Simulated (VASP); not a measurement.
# NbAs: electric field gradients with LDA

Crystal: NbAs.

```
Nb As
1.0
    -1.74856    1.74856    5.91685
     1.74856   -1.74856    5.91685
     1.74856    1.74856   -5.91685
Nb As
2 2
Direct
  0.75000 0.75000 0.00000
  0.50000 0.00000 0.50000
  0.16600 0.16600 0.00000
  0.91600 0.41600 0.50000
```

```json
{
 "Program": "VASP 6.6.1",
 "Task": "electric field gradients",
 "Functional": "LDA",
 "Potentials or basis": "VASP PAW LDA potentials, release 64 (Nb_sv, As)",
 "Cutoff": "520 eV",
 "k mesh": "15 × 15 × 15",
 "Occupations": "fermi-dirac, width 0.08 eV",
 "Spin": "no spin polarisation",
 "Dipole correction": "no",
 "Further INCAR settings": "ALGO = Normal; EDIFF = 1e-08; NBANDS = 26"
}
```

```yaml
Pressure: -11.1 GPa
Largest_force: 0.229 eV/Å
Band_gap_on_the_k_mesh: zero (bands 18 and 19 overlap by 0.01 eV)
Largest_electric_field_gradient_by_atom: Nb +16.5; As +23.2 V/Å²
```

Forces on the atoms (eV/Å):
```
Nb   0.000  0.000 -0.229
Nb   0.000  0.000 -0.229
As   0.000  0.000  0.229
As   0.000  0.000  0.229
```

Stress tensor (GPa, compression positive):
```
-11.78   0.00   0.00
  0.00 -11.78   0.00
  0.00   0.00  -9.70
```

Levels at points of the mesh, in eV from the Fermi level:
| k point | band 15 | band 16 | band 17 | band 18 | band 19 | band 20 | band 21 | band 22 |
| --- | --- | --- | --- | --- | --- | --- | --- | --- |
| (0.00, 0.00, 0.00) | -1.90 | -1.57 | -1.34 | -1.34 | 0.69 | 1.23 | 2.29 | 2.86 |

Electric field gradients, principal values (V/Å²):
| atom | least | middle | greatest (by size) |
| --- | --- | --- | --- |
| 1 Nb | -3.728 | -12.813 | 16.540 |
| 2 Nb | -3.728 | -12.813 | 16.540 |
| 3 As | -1.319 | -21.854 | 23.173 |
| 4 As | -1.319 | -21.854 | 23.173 |

It took 43 min on 1 thread of Intel Xeon 8259CL, on a shared host, peak memory 0.62 GiB.

Caveat: the cell stands under tension; without QUAD_EFG the Cq values of the log hold for a quadrupole moment of 1 mb, not for the nuclei.
